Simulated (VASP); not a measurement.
Write the native input for VASP 6.6.1 that does the following.

```yaml
Task: single point
Functional: PBE
Potentials_or_basis: VASP PAW PBE potentials, release 64 (Be, Zn, Se)
Cutoff: 600 eV
k_mesh: 5 × 5 × 3
Occupations: gaussian, width 0.2 eV
Spin: no spin polarisation
Dipole_correction: no
Further_INCAR_settings: ALGO = Normal; EDIFF = 1e-06; NBANDS = 32
```

The structure of Be2ZnSe lies in POSCAR:

```
Be2ZnSe
1.0
    1.8759340344     -5.4119694209      0.0000000000
    1.8759340344      5.4119694209      0.0000000000
    0.0000000000      0.0000000000      5.6666851581
Be Zn Se
4 2 2
Direct
    0.8976586020      0.1023413980      0.9475095984
    0.1023413980      0.8976586020      0.0524904016
    0.8976586020      0.1023413980      0.5524904016
    0.1023413980      0.8976586020      0.4475095984
    0.5086946194      0.4913053806      0.7500000000
    0.4913053806      0.5086946194      0.2500000000
    0.2252129998      0.7747870002      0.7500000000
    0.7747870002      0.2252129998      0.2500000000
```

The cell was generated, and may not be a known phase.

One way to write it, as run:

INCAR

```
SYSTEM = Be2ZnSe
PREC = Accurate
ENCUT = 600
EDIFF = 1E-6
ISMEAR = 0
SIGMA = 0.2
LREAL = .FALSE.
LASPH = .TRUE.
NELM = 120
ALGO = Normal
ISIF = 2
LWAVE = .FALSE.
LCHARG = .FALSE.
GGA = PE
NBANDS = 32
GGA_COMPAT = .FALSE.
```

KPOINTS

```
Automatic mesh
0
G
  5 5 3
  0 0 0
```

Potentials or basis: VASP PAW PBE potentials, release 64 (Be, Zn, Se).

Command:

```sh
$ cat potpaw_PBE.64/Be/POTCAR potpaw_PBE.64/Zn/POTCAR potpaw_PBE.64/Se/POTCAR > POTCAR
$ mpirun -np 1 vasp_std > vasp.out
```

It gave:

```json
{
  "Pressure": "-0.1 GPa",
  "Largest force": "0.036 eV/Å",
  "Band gap on the k mesh": "zero (bands 22 and 23 overlap by 0.93 eV)"
}
```

Caveat: the k points lie up to 0.37 Å⁻¹ apart, too coarse for converged energies and pressures of a metal.

It took 86 s on 1 thread of Intel Xeon 8481C (shared host), peak memory 0.36 GiB.
